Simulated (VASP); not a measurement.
# OsF3 (Pm-3m) in VASP: notebook, part 2 of 3

VASP 6.6.1. The steps go on from the part before.

**3. Single point, PBE, collinear spin**

The input, INCAR:

```
PREC = Accurate
ENCUT = 520
EDIFF = 1E-6
ISMEAR = 0
SIGMA = 0.05
LREAL = False
LASPH = True
NELM = 150
ALGO = Normal
ISIF = 2
LWAVE = False
LCHARG = False
ISPIN = 2
MAGMOM = 0.5 0 0 0
LORBIT = 11
LMAXMIX = 4
GGA = PE
NBANDS = 26
```

The input, KPOINTS:

```
regular mesh
0
Gamma
  10 10 10
```

The input, POSCAR:

```
OsF3
1.0
    4.0301740801      0.0000000000      0.0000000000
    0.0000000000      4.0301740801      0.0000000000
    0.0000000000      0.0000000000      4.0301740801
Os F
1 3
Direct
    0.0000000000      0.0000000000      0.0000000000
    0.5000000000      0.0000000000      0.0000000000
    0.0000000000      0.0000000000      0.5000000000
    0.0000000000      0.5000000000      0.0000000000
```

Potentials or basis: VASP PAW PBE potentials, release 64 (Os, F).

Started as:

```console
cat potpaw_PBE.64/Os/POTCAR potpaw_PBE.64/F/POTCAR > POTCAR
mpirun -np 1 vasp_std > vasp.out
```

OUTCAR:

```text
PREC = Accurate
   ENCUT = 520
   EDIFF = 1E-6
   ISMEAR = 0
   LREAL = False
   LASPH = True
   NELM = 150
   ISIF = 2
   ISPIN = 2
   LORBIT = 11
   GGA = PE

 ion  position               nearest neighbor table
   1  0.000  0.000  0.000-   2 2.02   3 2.02   4 2.02   3 2.02   4 2.02   2 2.02
   2  0.500  0.000  0.000-   1 2.02   1 2.02
   3  0.000  0.000  0.500-   1 2.02   1 2.02
   4  0.000  0.500  0.000-   1 2.02   1 2.02

  LATTYP: Found a simple cubic cell.
 ALAT       =     4.0301740801

  Lattice vectors:

 A1 = (   4.0301740801,   0.0000000000,   0.0000000000)
 A2 = (   0.0000000000,   4.0301740801,   0.0000000000)
 A3 = (   0.0000000000,   0.0000000000,   4.0301740801)

Analysis of symmetry for initial positions (statically):
=====================================================================
 Subroutine PRICEL returns:
 Original cell was already a primitive cell.

 Routine SETGRP: Setting up the symmetry group for a
 simple cubic supercell.

 Subroutine GETGRP returns: Found 48 space group operations
 (whereof 48 operations were pure point group operations)
 out of a pool of 48 trial point group operations.

The static configuration has the point symmetry O_h .

Analysis of symmetry for dynamics (positions and initial velocities):
=====================================================================
 Subroutine PRICEL returns:
 Original cell was already a primitive cell.

 Routine SETGRP: Setting up the symmetry group for a
 simple cubic supercell.

 Subroutine GETGRP returns: Found 48 space group operations
 (whereof 48 operations were pure point group operations)
 out of a pool of 48 trial point group operations.

The dynamic configuration has the point symmetry O_h .

Analysis of structural, dynamic, and magnetic symmetry:
=====================================================================
 Subroutine PRICEL returns:
 Original cell was already a primitive cell.

 Routine SETGRP: Setting up the symmetry group for a
 simple cubic supercell.

 Subroutine GETGRP returns: Found 48 space group operations
 (whereof 48 operations were pure point group operations)
 out of a pool of 48 trial point group operations.

The overall configuration has the point symmetry O_h .

 Subroutine INISYM returns: Found 48 space group operations
 (whereof 48 operations are pure point group operations),
 and found     1 'primitive' translations

----------------------------------------------------------------------------------------

                                     Primitive cell

  volume of cell :      65.4593

  direct lattice vectors                    reciprocal lattice vectors
     4.030174080  0.000000000  0.000000000     0.248128240  0.000000000  0.000000000
     0.000000000  4.030174080  0.000000000     0.000000000  0.248128240  0.000000000
     0.000000000  0.000000000  4.030174080     0.000000000  0.000000000  0.248128240

  length of vectors
     4.030174080  4.030174080  4.030174080     0.248128240  0.248128240  0.248128240

  position of ions in fractional coordinates (direct lattice)
     0.000000000  0.000000000  0.000000000
     0.500000000  0.000000000  0.000000000
     0.000000000  0.000000000  0.500000000
     0.000000000  0.500000000  0.000000000

[... 76 lines left out ...]
   ENCUT  =  520.0 eV  38.22 Ry    6.18 a.u.   7.49  7.49  7.49*2*pi/ulx,y,z
   NELM   =    150;   NELMIN=  2; NELMDL= -5     # of ELM steps
   EDIFF  = 0.1E-05   stopping-criterion for ELM
   LREAL  =      F    real-space projection
   EDIFFG = 0.1E-04   stopping-criterion for IOM
   NSW    =      0    number of steps for IOM
   IBRION =     -1    ionic relax: 0-MD 1-quasi-New 2-CG
   NFREE  =      0    steps in history (QN), initial steepest desc. (CG)
   ISIF   =      2    stress and relaxation
   ISYM   =      2    0-nonsym 1-usesym 2-fastsym
   POTIM  = 0.5000    time-step for ionic-motion
   TEBEG  =    0.0;   TEEND  =   0.0 temperature during run
   PSTRESS=    0.0 pullay stress
   NELECT =      29.0000    total number of electrons
   NUPDOWN=      -1.0000    fix difference up-down
   EMIN   =  10.00;   EMAX   =-10.00  energy-range for DOS
   EFERMI =   0.00;   METHOD = LEGACY
   ISMEAR =     0;   SIGMA  =   0.05  broadening in eV -4-tet -1-fermi 0-gaus
   EFERMI_NEDOS =   21; number of points for ismear=-14 and -15
   IALGO  =     38    algorithm
   IMIX   =      4    mixing-type and parameters
     AMIX     =   0.40;   BMIX     =  1.00
     AMIX_MAG =   1.60;   BMIX_MAG =  1.00
  volume/ion in A,a.u.               =      16.36       110.44
  Fermi-wavevector in a.u.,A,eV,Ry     =   1.248007  2.358391 21.191366  1.557521
  Thomas-Fermi vector in A             =   2.382113
   LORBIT       =     11    0 simple, 1 ext, 2 COOP (PROOUT), +10 PAW based schemes
   GGA     = PE    functional components
   LHFCALC =     F    Hartree Fock is set to
   AEXX    =    0.0000 exact exchange contribution
   IVDW    =     0    specifies the selected vdW correction
   LEPSILON=     F    determine dielectric tensor
   LRPA    =     F    only Hartree local field effects (RPA)
 spin polarized calculation
 Gauss-broadening in eV      SIGMA  =   0.05
  energy-cutoff  :      520.00
  volume of cell :       65.46
 maximum number of plane-waves:      1791
 NGX is ok and might be reduce to    30

 number of electron      28.9999958 magnetization       0.2587829

 Free energy of the ion-electron system (eV)
  ---------------------------------------------------
  ext. energy  EPLUGINS =         0.00000000
  ---------------------------------------------------
  free energy    TOTEN  =       -21.04011059 eV

  energy without entropy =      -21.03792305  energy(sigma->0) =      -21.03901682

 E-fermi :   1.1898     XC(G=0):  -8.5667

 val. band max:        1.1412525540   @ k =   0.4000   0.3000   0.3000
 cond. band min:       1.2052853757   @ k =   0.5000   0.3000   0.3000
 fundamental gap:      0.0640328217
 Fermi energy:         1.1898368329

 spin component 1

 k-point     1 :       0.0000    0.0000    0.0000
  band No.  band energies     occupation
      1     -24.2335      1.00000
      2     -23.8209      1.00000
      3     -23.8208      1.00000
      4      -6.2398      1.00000
      5      -6.2398      1.00000
      6      -6.2397      1.00000
[... 685 lines left out ...]
     25      16.4980      0.00000
     26      16.7800      0.00000

 [... further k-points ...]

 spin component 2

 k-point     1 :       0.0000    0.0000    0.0000
  band No.  band energies     occupation
      1     -24.2065      1.00000
      2     -23.7934      1.00000
      3     -23.7934      1.00000
      4      -6.2270      1.00000
      5      -6.2270      1.00000
      6      -6.2270      1.00000
[... 685 lines left out ...]
     25      16.5227      0.00000
     26      16.8155      0.00000

 [... further k-points ...]

------------------------ aborting loop because EDIFF is reached ----------------------------------------

  FORCE on cell =-STRESS in cart. coord.  units (eV):
  Direction    XX          YY          ZZ          XY          YZ          ZX
  --------------------------------------------------------------------------------------
  -------------------------------------------------------------------------------------
  Total        0.3799395      0.3799395      0.3799395      0.0000000     -0.0000000      0.0000000
  in kB        9.2993719      9.2993719      9.2993719      0.0000000     -0.0000000      0.0000000
  external PRESSURE =       9.2993719 kB  Pullay stress =       0.0000000 kB

 VOLUME and BASIS-vectors are now :
 -----------------------------------------------------------------------------
  energy-cutoff  :      520.00
  volume of cell :       65.46
      direct lattice vectors                 reciprocal lattice vectors
     4.030174080  0.000000000  0.000000000     0.248128240  0.000000000  0.000000000
     0.000000000  4.030174080  0.000000000     0.000000000  0.248128240  0.000000000
     0.000000000  0.000000000  4.030174080     0.000000000  0.000000000  0.248128240

 POSITION                                       TOTAL-FORCE (eV/Angst)
 -----------------------------------------------------------------------------------
      0.00000      0.00000      0.00000         0.000000      0.000000      0.000000
      2.01509      0.00000      0.00000         0.000000      0.000000      0.000000
      0.00000      0.00000      2.01509         0.000000      0.000000      0.000000
      0.00000      2.01509      0.00000         0.000000      0.000000      0.000000
 -----------------------------------------------------------------------------------
    total drift:                                0.000000      0.000000      0.000000

  FREE ENERGIE OF THE ION-ELECTRON SYSTEM (eV)
  ---------------------------------------------------
  free  energy   TOTEN  =       -21.0401105887 eV

  energy  without entropy=      -21.0379230480  energy(sigma->0) =      -21.03901682

 total charge

# of ion       s       p       d       tot
------------------------------------------
    1        0.384   0.522   5.913   6.819
    2        1.726   4.362   0.000   6.088
    3        1.726   4.362   0.000   6.088
    4        1.726   4.362   0.000   6.088
--------------------------------------------------
tot          5.561  13.609   5.913  25.083

 magnetization (x)

# of ion       s       p       d       tot
------------------------------------------
    1        0.001   0.001   0.209   0.211
    2        0.000   0.014   0.000   0.014
    3        0.000   0.014   0.000   0.014
    4        0.000   0.014   0.000   0.014
--------------------------------------------------
tot          0.001   0.044   0.209   0.254
```

Run time: 2.4 min. Hardware: 1 thread of Intel Xeon 8481C, shared host; peak memory 0.28 GiB.

What came out:

```
Free energy                                           : -21.0401 eV
Pressure                                              : 0.9 GPa
Net moment                                            : 0.26 μB per cell
Site moments                                          : Os +0.21; F +0.01 μB
Valence electrons inside the program's atomic spheres : Os 6.82; F 6.09
```

Levels at points of the mesh, in eV from the Fermi level:
Spin up:
| k point | band 13 | band 14 | band 15 | band 16 | band 17 | band 18 |
| --- | --- | --- | --- | --- | --- | --- |
| (0.00, 0.00, 0.00) | -1.94 | -1.94 | -1.94 | 0.03 | 0.03 | 2.18 |
| (0.50, 0.00, 0.00) | -1.91 | -0.53 | -0.53 | 0.05 | 1.69 | 5.79 |
| (0.50, 0.50, 0.00) | -0.51 | -0.51 | 0.35 | 0.82 | 4.40 | 7.74 |
| (0.50, 0.50, 0.50) | 0.36 | 0.36 | 0.36 | 4.40 | 4.40 | 7.48 |
Spin down:
```tsv
k point	band 13	band 14	band 15	band 16	band 17	band 18
(0.00, 0.00, 0.00)	-1.77	-1.77	-1.77	0.13	0.13	2.23
(0.50, 0.00, 0.00)	-1.74	-0.37	-0.37	0.15	1.78	5.81
(0.50, 0.50, 0.00)	-0.36	-0.36	0.51	0.92	4.48	7.76
(0.50, 0.50, 0.50)	0.52	0.52	0.52	4.48	4.48	7.49
```

Caveat: a moment this small can come from the mesh or the smearing; spin-orbit coupling is left out, which moves the levels of the heavy elements.

(Part 2 of 3 ends here.)
